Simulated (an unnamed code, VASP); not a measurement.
## Cd4Se3S in VASP and in the unnamed code

```
CELL_PARAMETERS angstrom
-3.06966 3.06966 6.13687
3.06966 -3.06966 6.13687
3.06966 3.06966 -6.13687
ATOMIC_POSITIONS crystal
Cd 0.86446 0.37938 0.00000
Cd 0.13554 0.13554 0.51491
Cd 0.37938 0.86446 0.00000
Cd 0.62062 0.62062 0.48509
Se 0.25000 0.75000 0.50000
Se 0.75000 0.25000 0.50000
Se 0.00000 0.00000 0.00000
S 0.50000 0.50000 0.00000
```

Alike in both runs: functional PBE; k mesh 4 × 4 × 4; occupations gaussian, width 0.1 eV; no spin polarisation.

The unnamed code relaxed the structure, and its values are those at the end. VASP's run is a single point on that final structure, the one shown.

|  | VASP | unnamed code |
| --- | --- | --- |
| version | VASP 6.6.1 | unnamed code |
| potentials or method | VASP PAW PBE potentials, release 64 (Cd, Se, S) | scalar-relativistic, plane waves, PAW |
| plane-wave cutoff (eV) | 520 | 420 |
| valence electrons in the cell | 72 | 134 |

```csv
,VASP,unnamed code,unnamed code less VASP
gap on the k mesh at the Fermi level (eV),0.60,0.60,+0.001
least direct gap on the mesh (eV),0.60,0.60,+0.001
pressure (GPa),0.0,-0.3,-0.25
rms of the force components (eV/Å),0.005,0.004,-0.0005
```

The functional is the same, so the differences come from potentials, cutoffs and numerics. VASP's potentials hold 72 valence electrons a cell and the unnamed code's 134, so a difference there can come from the potentials and not from the codes.

How long it took:

- unnamed code: 87 s of wall time on 1 thread of an AMD EPYC 7R43 (Zen 3), started by `dft run input.yaml --threads 1 --pin off --max-ram 2560MiB --backend cpu --events-out ev --progress --plain --runs-dir out`.

Each run was timed once on a shared host, so it is rough. The unnamed code's time covers its whole relaxation, of 4 steps. The unnamed code was a development build. These times show the scale of the cost.
